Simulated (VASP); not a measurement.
HC18O, 20 atoms in the cell. The cell holds a slab with vacuum, 20 atoms: a = 7.398 Å, b = 7.398 Å, c = 11.000 Å, α = 90.00°, β = 90.00°, γ = 120.00°. 

- Program: VASP 6.6.1
- Task: single point
- Functional: PBE
- Potentials or basis: VASP PAW PBE potentials, release 64 (C, O, H)
- Cutoff: 520 eV
- k mesh: 2 × 2 × 1
- Occupations: gaussian, width 0.02 eV
- Spin: collinear spin, zero start
- Starting moments: [0.0, 0.0, 0.0, 0.0, 0.0, 0.0, 0.0, 0.0, 0.0, 0.0, 0.0, 0.0, 0.0, 0.0, 0.0, 0.0, 0.0, 0.0, 0.0, 0.0] μB
- Dipole correction: no
- Further INCAR settings: LREAL = Auto; ALGO = Normal; EDIFF = 1e-07; NBANDS = 60

Potentials or basis: VASP PAW PBE potentials, release 64 (C, O, H).

The run is started by

```console
$ cat potpaw_PBE.64/C/POTCAR potpaw_PBE.64/O/POTCAR potpaw_PBE.64/H/POTCAR > POTCAR
$ mpirun -np 1 vasp_std > vasp.out
```

Hardware: 1 thread of Intel(R) Xeon(R) Platinum 8259CL CPU @ 2.50GHz (Skylake/Cascade Lake), with other jobs on the host.

How long does it take, and how much memory?

Wall time 9.8 min on 1 thread of Intel(R) Xeon(R) Platinum 8259CL CPU @ 2.50GHz (Skylake/Cascade Lake), on a shared host, peak memory 0.81 GiB. Counts: scf iterations 26, k points 4.
